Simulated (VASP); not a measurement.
**Pm: relaxation of shape and atoms at fixed volume with PBE+U**

Pm:

```
Pm
1.0
     3.63986    0.00000    0.00000
    -1.81993    3.15221    0.00000
     0.00000    0.00000   11.71128
Pm
4
Direct
  0.00000 0.00000 0.00000
  0.00000 0.00000 0.50000
  0.33333 0.66667 0.25000
  0.66667 0.33333 0.75000
```

```yaml
Program: VASP 6.6.1
Task: relaxation of shape and atoms at fixed volume
Functional: PBE
Potentials_or_basis: VASP PAW PBE potentials, release 64 (Pm)
Cutoff: 600 eV
k_mesh: 6 × 6 × 2
Occupations: gaussian, width 0.05 eV
Spin: collinear spin, ferromagnetic start
Starting_moments: "[5.73, 5.73, 5.74, 5.74] μB"
Hubbard_terms: Pm f U = 6.0 eV
Dipole_correction: no
Further_INCAR_settings: ALGO = Normal; EDIFF = 1e-07; IBRION = 2; EDIFFG = -0.04; NSW = 60; ISIF = 4
```

The energy gained by relaxing is 37.1 meV/atom, the ionic steps are 21 and the pressure after relaxing is 7.1 GPa. The net moment is 22.50 μB per cell and the site moments are Pm +5.00, +5.02 (each value once) μB. The valence electrons inside the program's atomic spheres are Pm 12.70, 12.69 (each value once).

Stress tensor (GPa, compression positive):
```
7.09 0.00 0.00
0.00 7.09 0.00
0.00 0.00 7.00
```

Step by step:
```
step  energy change (eV)  largest force (eV/Å)  pressure (GPa)  volume (Å³)
   1              0.0000                0.0000          -78.31       134.37
   2             -0.0702                0.0000            7.51       134.37
   3             -0.0822                0.0000            7.47       134.37
   4             -0.0965                0.0000            7.57       134.37
   5             -0.1150                0.0000            7.29       134.37
   6             -0.1214                0.0000            7.26       134.37
   7             -0.1243                0.0000            7.25       134.37
   8             -0.1258                0.0000            7.25       134.37
   9             -0.1265                0.0000            7.23       134.37
  10             -0.1268                0.0000            7.23       134.37
  11             -0.1270                0.0000            7.23       134.37
  12             -0.1271                0.0000            7.24       134.37
  13             -0.1271                0.0000            7.24       134.37
  14             -0.1271                0.0000            7.24       134.37
  15             -0.1271                0.0000            7.24       134.37
  16             -0.1271                0.0000            7.24       134.37
  17             -0.1271                0.0000            7.24       134.37
  18             -0.1271                0.0000            7.24       134.37
  19             -0.1271                0.0000            7.24       134.37
  20             -0.1356                0.0000            7.21       134.37
  21             -0.1486                0.0000            7.06       134.37
```

Final structure:
```xyz
4
Lattice="3.6956 0.0000 0.0000 -1.8478 3.2005 0.0000 0.0000 0.0000 11.3606" Properties=species:S:1:pos:R:3 pbc="T T T"
Pm    0.0000    0.0000    0.0000
Pm    0.0000    0.0000    5.6803
Pm    0.0000    2.1337    2.8402
Pm    1.8478    1.0668    8.5205
```

Levels at points of the mesh, in eV from the Fermi level:
Spin up:
```csv
k point,band 39,band 40,band 41,band 42,band 43,band 44
"(0.00, 0.00, 0.00)",-0.52,-0.52,1.10,1.23,1.61,1.61
"(0.50, 0.00, 0.00)",-0.49,-0.45,-0.27,-0.18,0.26,1.14
"(0.00, 0.00, 0.50)",-0.57,-0.57,1.62,1.62,1.84,1.84
"(0.50, 0.00, 0.50)",-0.46,-0.46,-0.45,-0.45,1.11,1.11
```
Spin down:
| k point | band 15 | band 16 | band 17 | band 18 | band 19 | band 20 | band 21 | band 22 | band 23 | band 24 |
| --- | --- | --- | --- | --- | --- | --- | --- | --- | --- | --- |
| (0.00, 0.00, 0.00) | -15.87 | -15.59 | -3.08 | -1.51 | -1.39 | -0.86 | 2.27 | 2.37 | 2.65 | 2.65 |
| (0.50, 0.00, 0.00) | -15.98 | -15.86 | -0.95 | -0.84 | -0.49 | 0.07 | 0.87 | 0.97 | 1.17 | 2.17 |
| (0.00, 0.00, 0.50) | -15.84 | -15.84 | -2.56 | -2.56 | -0.87 | -0.87 | 2.80 | 2.80 | 2.80 | 2.80 |
| (0.50, 0.00, 0.50) | -15.96 | -15.96 | -0.69 | -0.69 | -0.38 | -0.38 | 0.39 | 0.39 | 2.29 | 2.29 |

Eigenvalues of the final occupation matrices:
```
    site  spin  trace                         eigenvalues
site 1 f     1   4.79  0.00 0.00 0.94 0.94 0.97 0.97 0.97
site 1 f     2   0.00  0.00 0.00 0.00 0.00 0.00 0.00 0.00
site 2 f     1   4.79  0.00 0.00 0.94 0.94 0.97 0.97 0.97
site 2 f     2   0.00  0.00 0.00 0.00 0.00 0.00 0.00 0.00
site 3 f     1   4.79  0.00 0.00 0.94 0.94 0.97 0.97 0.97
site 3 f     2   0.00  0.00 0.00 0.00 0.00 0.00 0.00 0.00
site 4 f     1   4.79  0.00 0.00 0.94 0.94 0.97 0.97 0.97
site 4 f     2   0.00  0.00 0.00 0.00 0.00 0.00 0.00 0.00
```

Wall time 92 min on 1 thread of Intel(R) Xeon(R) 6975P-C (Granite Rapids), with other jobs on the host, peak memory 0.49 GiB.

Caveat: the magnetic or orbital state may not be the lowest; spin-orbit coupling is left out, which moves the levels of the heavy elements; the U is typed as a test and isn't derived for this compound. The state reached can hang on the start; a lower one may exist.
